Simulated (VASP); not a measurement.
Crystal: Li2ClF.

```
CELL_PARAMETERS angstrom
3.34315 0.00000 0.00000
0.00000 3.34315 0.00000
0.00000 0.00000 4.60128
ATOMIC_POSITIONS crystal
F 0.00000 0.00000 0.00000
Li 0.00000 0.00000 0.50000
Li 0.50000 0.50000 0.00000
Cl 0.50000 0.50000 0.50000
```

Base run:

* Program: VASP 6.6.1
* Functional: r2SCAN
* Potentials or basis: VASP PAW PBE potentials, release 64 (F, Li_sv, Cl)
* Cutoff: 830 eV
* k mesh: 5 × 5 × 5
* Occupations: gaussian, width 0.01 eV
* Spin: no spin polarisation

Its results: band gap on the k mesh 7.71 eV (least direct gap 7.72 eV); pressure -0.4 GPa.

Task: The run is repeated on the same cell with these changes: k mesh from 5 × 5 × 5 to 6 × 6 × 4; dispersion from none to D3(BJ). What comes out?

Result: Band gap on the k mesh 7.30 eV; pressure -1.6 GPa.

Several settings changed at once.

Caveats: the PAW data sets were made with another functional, which shifts forces and pressure a little.

A k mesh can miss the band edges.

Wall-clock times with 4 atoms in the input: r2SCAN+D3(BJ) single point, 2.5 min; r2SCAN single point, 2.9 min. They ran on one MPI rank of Intel Xeon 8481C. The times give a sense of scale, and aren't a controlled comparison. The hosts were shared, so the times are rough.
